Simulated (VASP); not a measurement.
Wanted: the native input for a VASP 6.6.1 run.

```
Task                   : single point
Functional             : PBE
Potentials or basis    : VASP PAW PBE potentials, release 64 (Pb_d)
Cutoff                 : 400 eV
k mesh                 : 12 × 12 × 1
Occupations            : methfessel-paxton, width 0.1 eV
Spin                   : no spin polarisation
Dipole correction      : yes
Further INCAR settings : ALGO = Normal; EDIFF = 1e-06; NBANDS = 28; NELMDL = -8
```

The structure of Pb lies in POSCAR:

```
Pb
1.0
    3.6048451787      0.0000000000      0.0000000000
   -1.8024225893      3.1218875015      0.0000000000
    0.0000000000      0.0000000000     24.4218884703
Pb
3
Direct
    0.0000000000      0.0000000000      0.2866281209
    0.6666666667      0.3333333333      0.3967674315
    0.3333333333      0.6666666667      0.5081167443
```

These files were run (other wordings do the same):

INCAR

```
SYSTEM = Pb
PREC = Accurate
ENCUT = 400
EDIFF = 1E-6
ISMEAR = 1
SIGMA = 0.1
LREAL = .FALSE.
LASPH = .TRUE.
NELM = 120
ALGO = Normal
ISIF = 2
LWAVE = .FALSE.
LCHARG = .TRUE.
LDIPOL = .TRUE.
IDIPOL = 3
DIPOL = 0.5 0.5 0.397
GGA = PE
LELF = .TRUE.
LVHAR = .TRUE.
LVACPOTAV = .TRUE.
NBANDS = 28
GGA_COMPAT = .FALSE.
NELMDL = -8
```

KPOINTS

```
Automatic mesh
0
G
  12 12 1
  0 0 0
```

Potentials or basis: VASP PAW PBE potentials, release 64 (Pb_d).

Launch:

```bash
$ cat potpaw_PBE.64/Pb_d/POTCAR > POTCAR
$ mpirun -np 1 vasp_std > vasp.out
```

Results of the run:

- Largest force: 0.140 eV/Å
- Band gap on the k mesh: zero (bands 21 and 22 overlap by 3.54 eV)

Caveat: spin-orbit coupling is left out, which moves the levels of the heavy elements.

Run time: 2.6 min on 1 thread of Intel Xeon 8481C, on a shared host, peak memory 0.29 GiB.
